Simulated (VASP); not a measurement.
# O (Fmmm) in VASP: notebook, part 2 of 2

VASP 6.6.1.

## (3) Single point, LDA

The input, INCAR:

```
PREC = Accurate ; ENCUT = 600
EDIFF = 1E-6 ; ISMEAR = 0
SIGMA = 0.1 ; LREAL = F
LASPH = T ; NELM = 120
ALGO = Normal ; ISIF = 2
LWAVE = F ; LCHARG = F
NBANDS = 13 ; GGA_COMPAT = F
```

The input, KPOINTS:

```
Automatic mesh
0
Gamma
  8 8 8
```

The input, POSCAR:

```
O
1.0
    0.0000000000      2.1075500000      3.3448500000
    1.4783500000      0.0000000000      3.3448500000
    1.4783500000      2.1075500000      0.0000000000
O
2
Direct
    0.0871000000      0.0871000000      0.9129000000
    0.9129000000      0.9129000000      0.0871000000
```

Potentials or basis: VASP PAW LDA potentials, release 64 (O).

Run with:

```bash
$ cat potpaw_LDA.64/O/POTCAR > POTCAR
$ mpirun -np 1 vasp_std > vasp.out
```

OUTCAR:

```text
PREC = Accurate
   ENCUT = 600
   EDIFF = 1E-6
   ISMEAR = 0
   LREAL = F
   LASPH = T
   NELM = 120
   ISIF = 2

 ion  position               nearest neighbor table
   1  0.087  0.087  0.913-   2 1.17
   2  0.913  0.913  0.087-   1 1.17

  LATTYP: Found a face centered orthorhombic cell.
 ALAT       =     2.9567000000
 B/A-ratio  =     1.4256096324
 C/A-ratio  =     2.2625562282

  Lattice vectors:

 A1 = (   0.0000000000,   2.1075500000,   3.3448500000)
 A2 = (   1.4783500000,   0.0000000000,   3.3448500000)
 A3 = (   1.4783500000,   2.1075500000,   0.0000000000)

Analysis of symmetry for initial positions (statically):
=====================================================================
 Subroutine PRICEL returns:
 Original cell was already a primitive cell.

 Routine SETGRP: Setting up the symmetry group for a
 face centered orthorhombic supercell.

 Subroutine GETGRP returns: Found  8 space group operations
 (whereof  8 operations were pure point group operations)
 out of a pool of  8 trial point group operations.

The static configuration has the point symmetry D_2h.

Analysis of symmetry for dynamics (positions and initial velocities):
=====================================================================
 Subroutine PRICEL returns:
 Original cell was already a primitive cell.

 Routine SETGRP: Setting up the symmetry group for a
 face centered orthorhombic supercell.

 Subroutine GETGRP returns: Found  8 space group operations
 (whereof  8 operations were pure point group operations)
 out of a pool of  8 trial point group operations.

The dynamic configuration has the point symmetry D_2h.

 Subroutine INISYM returns: Found  8 space group operations
 (whereof  8 operations are pure point group operations),
 and found     1 'primitive' translations

----------------------------------------------------------------------------------------

[... 119 lines left out ...]
   AEXX    =    0.0000 exact exchange contribution
   IVDW    =     0    specifies the selected vdW correction
   LEPSILON=     F    determine dielectric tensor
   LRPA    =     F    only Hartree local field effects (RPA)
 non-spin polarized calculation
 Gauss-broadening in eV      SIGMA  =   0.10
  energy-cutoff  :      600.00
  volume of cell :       20.84
 maximum number of plane-waves:       708
   NGX = 15   NGY = 15   NGZ = 11

 number of electron      12.0000000 magnetization

 Free energy of the ion-electron system (eV)
  ---------------------------------------------------
  ext. energy  EPLUGINS =         0.00000000
  ---------------------------------------------------
  free energy    TOTEN  =       -10.68026636 eV

  energy without entropy =      -10.67350220  energy(sigma->0) =      -10.67688428

 E-fermi :   1.1226     XC(G=0): -10.6313

 val. band max:        1.1063519389   @ k =   0.5000   0.2500   0.1250
 cond. band min:       1.1470049633   @ k =  -0.2500   0.2500   0.3750
 fundamental gap:      0.0406530244
 Fermi energy:         1.1225871236

 k-point     1 :       0.0000    0.0000    0.0000
  band No.  band energies     occupation
      1     -27.5276      2.00000
      2     -12.4476      2.00000
      3      -8.5668      2.00000
      4      -5.4872      2.00000
      5      -5.1609      2.00000
      6       1.7283      0.00000
      7       2.3032      0.00000
      8      10.1299      0.00000
      9      13.0955      0.00000
     10      16.0017      0.00000
     11      20.5601      0.00000
     12      21.4599      0.00000
     13      25.8323      0.00000
[... 354 lines left out ...]
  band No.  band energies     occupation
      1     -27.0676      2.00000
      2     -12.2240      2.00000
      3      -8.3274      2.00000
      4      -6.6050      2.00000
      5      -5.7328      2.00000
      6       0.1578      2.00000
      7       1.8879      0.00000
      8      12.0658      0.00000
      9      13.9070      0.00000
     10      16.7886      0.00000
     11      17.2145      0.00000
     12      20.2017      0.00000
     13      24.8929      0.00000

 [... further k-points ...]

------------------------ aborting loop because EDIFF is reached ----------------------------------------

  FORCE on cell =-STRESS in cart. coord.  units (eV):
  Direction    XX          YY          ZZ          XY          YZ          ZX
  --------------------------------------------------------------------------------------
  -------------------------------------------------------------------------------------
  Total       -1.2005662     -1.8577171      6.2395253      0.0000000      0.0000000      0.0000000
  in kB      -92.2858071   -142.8000503    479.6233748      0.0000000      0.0000000      0.0000000
  external PRESSURE =      81.5125058 kB  Pullay stress =       0.0000000 kB

 VOLUME and BASIS-vectors are now :
 -----------------------------------------------------------------------------
  energy-cutoff  :      600.00
  volume of cell :       20.84
      direct lattice vectors                 reciprocal lattice vectors
     0.000000000  2.107550000  3.344850000    -0.338214902  0.237242296  0.149483534
     1.478350000  0.000000000  3.344850000     0.338214902 -0.237242296  0.149483534
     1.478350000  2.107550000  0.000000000     0.338214902  0.237242296 -0.149483534

 POSITION                                       TOTAL-FORCE (eV/Angst)
 -----------------------------------------------------------------------------------
      1.47835      2.10755      0.58267         0.000000      0.000000      4.955121
      1.47835      2.10755      6.10703         0.000000      0.000000     -4.955121
 -----------------------------------------------------------------------------------
    total drift:                                0.000000      0.000000      0.000000

  FREE ENERGIE OF THE ION-ELECTRON SYSTEM (eV)
  ---------------------------------------------------
  free  energy   TOTEN  =       -10.6802663573 eV

  energy  without entropy=      -10.6735021951  energy(sigma->0) =      -10.67688428
```

Run time: 16 s. Hardware: 1 thread of Intel Xeon 8481C, shared host; peak memory 0.15 GiB.

Results:

- Free energy: -10.6803 eV
- Pressure: 8.2 GPa
- Largest force: 4.955 eV/Å
- Band gap on the k mesh: zero (bands 6 and 7 overlap by 1.81 eV)

Forces in eV/Å, atoms in the order of the input:
```
O    0.000  0.000  4.955
O    0.000  0.000 -4.955
```

Caveat: the standard files for N, O and F lose accuracy on very short bonds; spin is off for a triplet molecule; the stress differs along the axes, from -14 to 48 GPa; forces of over 1 eV/Å act on the atoms, so gaps and moduli don't describe the material at rest.

The gap in the log of VASP goes by the Fermi energy; the results here count the filled bands.